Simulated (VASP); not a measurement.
# AlAs (gw) (R3m) in VASP: notebook

The runs below take AlAs (gw) through single point, with PBEsol.

Program: VASP 6.6.1. These are calculated values, not measurements. Logs are shortened: lines on timing, memory, paths and dates and some standing lists are left out, and cuts for length are marked.

## 1. The cell of the first run

Symmetry: R3m, No. 160, trigonal system. Conventional cell: a = 4.053 Å, b = 4.053 Å, c = 9.776 Å, α = 90.00°, β = 90.00°, γ = 120.00°. Within 3.2 Å of Al (site symmetry 3m) lie 4 As at 2.46 to 2.47 Å. As (site symmetry 3m) has 4 Al at 2.46 to 2.47 Å within 3.2 Å.

## 2. Single point, PBEsol

INCAR

```
SYSTEM = AlAs
ALGO     = Normal         ! electronic algorithm
EDIFF    = 1E-6           ! SCF threshold, eV
ENCUT    = 500            ! plane-wave cutoff, eV
GGA      = PS             ! functional
GGA_COMPAT= .FALSE.      
ISIF     = 2              ! what is computed and relaxed
ISMEAR   = 0              ! smearing method
LASPH    = .TRUE.         ! aspherical terms in the spheres
LCHARG   = .FALSE.        ! write CHGCAR
LREAL    = .FALSE.        ! projectors in reciprocal space
LWAVE    = .FALSE.        ! write WAVECAR
NBANDS   = 11             ! bands
NELM     = 120            ! most SCF steps
PREC     = Accurate       ! precision mode
SIGMA    = 0.01           ! smearing width, eV
```

KPOINTS

```
k-points
0
G
  6 6 6
  0 0 0
```

POSCAR

```
AlAs
1.0
   -0.0290130590      2.8366589528      2.8366589528
    2.8366589528     -0.0290130590      2.8366589528
    2.8366589528      2.8366589528     -0.0290130590
Al As
1 1
Direct
   -0.0007679317     -0.0007679317     -0.0007679317
    0.2507679317      0.2507679317      0.2507679317
```

Potentials or basis: VASP PAW PBE potentials, release 64 (Al, As).

The run is started by

```bash
$ cat potpaw_PBE.64/Al/POTCAR potpaw_PBE.64/As/POTCAR > POTCAR
$ mpirun -np 1 vasp_std > vasp.out
```

OUTCAR:

```text
SYSTEM = AlAs
   EDIFF = 1E-6
   ENCUT = 500
   GGA = PS
   ISIF = 2
   ISMEAR = 0
   LASPH = .TRUE.
   LREAL = .FALSE.
   NELM = 120
   PREC = Accurate

 ion  position               nearest neighbor table
   1  0.999  0.999  0.999-   2 2.46   2 2.47   2 2.47   2 2.47
   2  0.251  0.251  0.251-   1 2.46   1 2.47   1 2.47   1 2.47

  LATTYP: Found a trigonal (rhomboedric) cell.
 ALAT       =     4.0117464759
 COS(alpha) =     0.4897464856

  Lattice vectors:

 A1 = (  -0.0290130590,   2.8366589528,   2.8366589528)
 A2 = (   2.8366589528,  -0.0290130590,   2.8366589528)
 A3 = (   2.8366589528,   2.8366589528,  -0.0290130590)

Analysis of symmetry for initial positions (statically):
=====================================================================
 Subroutine PRICEL returns:
 Original cell was already a primitive cell.

 Routine SETGRP: Setting up the symmetry group for a
 trigonal (rhombohedral) supercell.

 Subroutine GETGRP returns: Found  6 space group operations
 (whereof  6 operations were pure point group operations)
 out of a pool of 12 trial point group operations.

The static configuration has the point symmetry C_3v.

Analysis of symmetry for dynamics (positions and initial velocities):
=====================================================================
 Subroutine PRICEL returns:
 Original cell was already a primitive cell.

 Routine SETGRP: Setting up the symmetry group for a
 trigonal (rhombohedral) supercell.

 Subroutine GETGRP returns: Found  6 space group operations
 (whereof  6 operations were pure point group operations)
 out of a pool of 12 trial point group operations.

The dynamic configuration has the point symmetry C_3v.

 Subroutine INISYM returns: Found  6 space group operations
 (whereof  6 operations are pure point group operations),
 and found     1 'primitive' translations

----------------------------------------------------------------------------------------

                                     Primitive cell

  volume of cell :      46.3515

  direct lattice vectors                    reciprocal lattice vectors
    -0.029013059  2.836658953  2.836658953    -0.173582280  0.175376008  0.175376008
     2.836658953 -0.029013059  2.836658953     0.175376008 -0.173582280  0.175376008
     2.836658953  2.836658953 -0.029013059     0.175376008  0.175376008 -0.173582280

  length of vectors
     4.011746476  4.011746476  4.011746476     0.302728090  0.302728090  0.302728090

  position of ions in fractional coordinates (direct lattice)
     0.999232068  0.999232068  0.999232068
     0.250767932  0.250767932  0.250767932

  ion indices of the primitive-cell ions
   primitive index   ion index
                 1           1
                 2           2

----------------------------------------------------------------------------------------

 KPOINTS: k-points

Automatic generation of k-mesh.
 Grid dimensions read from file:
 generate k-points for:    6    6    6

 Generating k-lattice:

  Cartesian coordinates                     Fractional coordinates (reciprocal lattice)
    -0.028930380  0.029229335  0.029229335     0.166666667 -0.000000000 -0.000000000
     0.029229335 -0.028930380  0.029229335    -0.000000000  0.166666667 -0.000000000
     0.029229335  0.029229335 -0.028930380    -0.000000000 -0.000000000  0.166666667

  Length of vectors
     0.050454682  0.050454682  0.050454682

  Shift w.r.t. Gamma in fractional coordinates (k-lattice)
     0.000000000  0.000000000  0.000000000

 Subroutine IBZKPT returns following result:
 ===========================================

 Found     32 irreducible k-points:

 Following reciprocal coordinates:
            Coordinates               Weight
  0.000000  0.000000  0.000000      1.000000
  0.166667  0.000000 -0.000000      6.000000
  0.333333  0.000000  0.000000      6.000000
  0.500000 -0.000000 -0.000000      3.000000
  0.166667  0.166667 -0.000000      6.000000
  0.333333  0.166667  0.000000     12.000000
[... 16 lines left out ...]
  0.500000  0.500000  0.166667      6.000000
 -0.333333  0.500000  0.166667     12.000000
 [... further k-points ...]
   k-points           NKPTS =     32   k-points in BZ     NKDIM =     32   number of bands    NBANDS=     11
   number of dos      NEDOS =    301   number of ions     NIONS =      2
   total plane-waves  NPLWV =  27000
   dimension x,y,z NGX =    30 NGY =   30 NGZ =   30
   dimension x,y,z NGXF=    60 NGYF=   60 NGZF=   60
   ions per type =               1   1
   NGX,Y,Z   is equivalent  to a cutoff of  12.43, 12.43, 12.43 a.u.
   NGXF,Y,Z  is equivalent  to a cutoff of  24.86, 24.86, 24.86 a.u.
 SYSTEM =  AlAs
   PREC   = accura    normal or accurate (medium, high low for compatibility)
   ISTART =      0    job   : 0-new  1-cont  2-samecut
   ICHARG =      2    charge: 1-file 2-atom 10-const
   ISPIN  =      1    spin polarized calculation?
   LNONCOLLINEAR =      F non collinear calculations
   LSORBIT =      F    spin-orbit coupling
   LASPH  =      T    aspherical Exc in radial PAW
   ENCUT  =  500.0 eV  36.75 Ry    6.06 a.u.   7.31  7.31  7.31*2*pi/ulx,y,z
   NELM   =    120;   NELMIN=  2; NELMDL= -5     # of ELM steps
   EDIFF  = 0.1E-05   stopping-criterion for ELM
   LREAL  =      F    real-space projection
   EDIFFG = 0.1E-04   stopping-criterion for IOM
   NSW    =      0    number of steps for IOM
   IBRION =     -1    ionic relax: 0-MD 1-quasi-New 2-CG
   NFREE  =      0    steps in history (QN), initial steepest desc. (CG)
   ISIF   =      2    stress and relaxation
   ISYM   =      2    0-nonsym 1-usesym 2-fastsym
   POTIM  = 0.5000    time-step for ionic-motion
   TEBEG  =    0.0;   TEEND  =   0.0 temperature during run
   PSTRESS=    0.0 pullay stress
   NELECT =       8.0000    total number of electrons
   NUPDOWN=      -1.0000    fix difference up-down
   EMIN   =  10.00;   EMAX   =-10.00  energy-range for DOS
   EFERMI =   0.00;   METHOD = LEGACY
   ISMEAR =     0;   SIGMA  =   0.01  broadening in eV -4-tet -1-fermi 0-gaus
   EFERMI_NEDOS =   21; number of points for ismear=-14 and -15
   IALGO  =     38    algorithm
   IMIX   =      4    mixing-type and parameters
     AMIX     =   0.40;   BMIX     =  1.00
     AMIX_MAG =   1.60;   BMIX_MAG =  1.00
  volume/ion in A,a.u.               =      23.18       156.40
  Fermi-wavevector in a.u.,A,eV,Ry     =   0.911487  1.722460 11.303830  0.830808
  Thomas-Fermi vector in A             =   2.035772
   LORBIT       =      0    0 simple, 1 ext, 2 COOP (PROOUT), +10 PAW based schemes
   GGA     = PS    functional components
   LHFCALC =     F    Hartree Fock is set to
   AEXX    =    0.0000 exact exchange contribution
   IVDW    =     0    specifies the selected vdW correction
   LEPSILON=     F    determine dielectric tensor
   LRPA    =     F    only Hartree local field effects (RPA)
 non-spin polarized calculation
 Gauss-broadening in eV      SIGMA  =   0.01
  energy-cutoff  :      500.00
  volume of cell :       46.35
 maximum number of plane-waves:      1217
 NGX is ok and might be reduce to    30
   NGX = 15   NGY = 15   NGZ = 15

 number of electron       7.9999999 magnetization

 Free energy of the ion-electron system (eV)
  ---------------------------------------------------
  ext. energy  EPLUGINS =         0.00000000
  ---------------------------------------------------
  free energy    TOTEN  =       -10.05028632 eV

  energy without entropy =      -10.05028632  energy(sigma->0) =      -10.05028632

 E-fermi :   3.8159     XC(G=0):  -9.1097

 val. band max:        3.7062527573   @ k =   0.0000   0.0000   0.0000
 cond. band min:       4.9697836797   @ k =   0.5000   0.5000  -0.0000
 fundamental gap:      1.2635309224
 Fermi energy:         3.8159064676

 k-point     1 :       0.0000    0.0000    0.0000
  band No.  band energies     occupation
      1      -8.1414      2.00000
      2       3.5840      2.00000
      3       3.5840      2.00000
      4       3.7063      2.00000
      5       5.4237      0.00000
      6       7.7902      0.00000
      7       7.7902      0.00000
      8       7.9705      0.00000
      9      12.2151      0.00000
     10      12.5691      0.00000
     11      12.5691      0.00000

 k-point     2 :       0.1667    0.0000   -0.0000
  band No.  band energies     occupation
      1      -7.8822      2.00000
      2       1.4917      2.00000
      3       3.3366      2.00000
      4       3.4313      2.00000
      5       6.3002      0.00000
      6       8.2223      0.00000
      7       8.3474      0.00000
      8       8.6451      0.00000
      9      11.7410      0.00000
     10      11.8275      0.00000
     11      13.1191      0.00000

 k-point     3 :       0.3333    0.0000    0.0000
  band No.  band energies     occupation
      1      -7.2288      2.00000
      2      -0.8514      2.00000
      3       2.9592      2.00000
      4       3.0313      2.00000
      5       5.8841      0.00000
      6       8.3926      0.00000
      7       8.4750      0.00000
      8      10.8927      0.00000
      9      12.4533      0.00000
     10      12.6084      0.00000
     11      12.8174      0.00000

 k-point     4 :       0.5000   -0.0000   -0.0000
  band No.  band energies     occupation
      1      -6.7778      2.00000
      2      -1.8971      2.00000
      3       2.8070      2.00000
      4       2.8696      2.00000
      5       5.6633      0.00000
      6       8.2236      0.00000
      7       8.3011      0.00000
      8      11.1831      0.00000
      9      14.4397      0.00000
     10      14.8710      0.00000
     11      15.1734      0.00000
[... 239 lines left out ...]
 k-point    22 :      -0.1667    0.3333    0.1667
  band No.  band energies     occupation
      1      -6.7227      2.00000
      2      -0.9775      2.00000
      3       0.9313      2.00000
      4       2.0167      2.00000
      5       7.2077      0.00000
      6       8.1003      0.00000
      7       8.7340      0.00000
      8      11.4252      0.00000
      9      12.7240      0.00000
     10      14.0383      0.00000
     11      16.3253      0.00000

 k-point    23 :       0.5000    0.5000    0.1667
  band No.  band energies     occupation
      1      -6.3855      2.00000
      2      -1.4127      2.00000
      3       0.9040      2.00000
      4       1.6815      2.00000
      5       5.5657      0.00000
      6       7.3096      0.00000
      7      11.2334      0.00000
      8      11.7098      0.00000
      9      14.2188      0.00000
     10      15.2032      0.00000
     11      16.5447      0.00000

 k-point    24 :      -0.3333    0.5000    0.1667
  band No.  band energies     occupation
      1      -6.2095      2.00000
      2      -1.5122      2.00000
      3       0.7248      2.00000
      4       0.9738      2.00000
      5       6.6886      0.00000
      6       7.6477      0.00000
      7      10.5698      0.00000
      8      11.3179      0.00000
      9      13.9883      0.00000
     10      15.7292      0.00000
     11      15.9731      0.00000

 [... further k-points ...]
[... 5 lines left out ...]
  --------------------------------------------------------------------------------------
  -------------------------------------------------------------------------------------
  Total       -0.2168052     -0.2168052     -0.2168052      0.1489504      0.1489504      0.1489504
  in kB       -7.4940540     -7.4940540     -7.4940540      5.1485975      5.1485975      5.1485975
  external PRESSURE =      -7.4940540 kB  Pullay stress =       0.0000000 kB

 VOLUME and BASIS-vectors are now :
 -----------------------------------------------------------------------------
  energy-cutoff  :      500.00
  volume of cell :       46.35
      direct lattice vectors                 reciprocal lattice vectors
    -0.029013059  2.836658953  2.836658953    -0.173582280  0.175376008  0.175376008
     2.836658953 -0.029013059  2.836658953     0.175376008 -0.173582280  0.175376008
     2.836658953  2.836658953 -0.029013059     0.175376008  0.175376008 -0.173582280

 POSITION                                       TOTAL-FORCE (eV/Angst)
 -----------------------------------------------------------------------------------
      5.63997      5.63997      5.63997         0.000280      0.000280      0.000280
      1.41541      1.41541      1.41541        -0.000280     -0.000280     -0.000280
 -----------------------------------------------------------------------------------
    total drift:                                0.000024      0.000024      0.000024

  FREE ENERGIE OF THE ION-ELECTRON SYSTEM (eV)
  ---------------------------------------------------
  free  energy   TOTEN  =       -10.0502863195 eV

  energy  without entropy=      -10.0502863195  energy(sigma->0) =      -10.05028632
```

Wall time 17 s (1 thread of Intel Xeon 6975P-C (Granite Rapids), shared host); peak memory 0.17 GiB.

What came out:

```yaml
Free_energy: -10.0503 eV
Pressure: -0.7 GPa
Band_gap_on_the_k_mesh: 1.26 eV, indirect (least direct gap 1.72 eV)
```

Caveat: the PAW data sets were made with another functional, which shifts forces and pressure a little.

## 3. Single point, PBEsol

INCAR

```
ALGO = Normal
EDIFF = 1E-6
ENCUT = 500
GGA = PS
GGA_COMPAT = False
ISIF = 2
ISMEAR = 0
LASPH = True
LCHARG = False
LREAL = False
LWAVE = False
NBANDS = 11
NELM = 120
PREC = Accurate
SIGMA = 0.01
```

KPOINTS

```
k-points
0
Gamma
  6 6 6
```

POSCAR is that of step 2.

Potentials or basis: VASP PAW PBE potentials, release 64 (Al, As).

The run is started by

```bash
$ cat potpaw_PBE.64/Al/POTCAR potpaw_PBE.64/As/POTCAR > POTCAR
$ mpirun -np 1 vasp_std > vasp.out
```

Run time: 16 s. Hardware: 1 thread of Intel Xeon 6975P-C (Granite Rapids), shared host; peak memory 0.16 GiB.

It converged, with:

```
Free energy            : -10.0503 eV
Pressure               : -0.7 GPa
Band gap on the k mesh : 1.26 eV, indirect (least direct gap 1.72 eV)
```

Stress tensor (GPa, compression positive):
```
-0.75  0.51  0.51
 0.51 -0.75  0.51
 0.51  0.51 -0.75
```

Levels at points of the mesh, in eV from the valence-band top:
```
           k point  band 2  band 3  band 4  band 5  band 6  band 7
(0.00, 0.00, 0.00)   -0.12   -0.12    0.00    1.72    4.08    4.08
(0.50, 0.00, 0.00)   -5.60   -0.90   -0.84    1.96    4.52    4.59
(0.50, 0.50, 0.00)   -5.45   -2.28   -2.16    1.26    2.14    9.99
(0.50, 0.50, 0.50)   -5.55   -0.96   -0.96    1.79    4.45    4.45
```

Caveat: the PAW data sets were made with another functional, which shifts forces and pressure a little. A k mesh can miss the band edges.
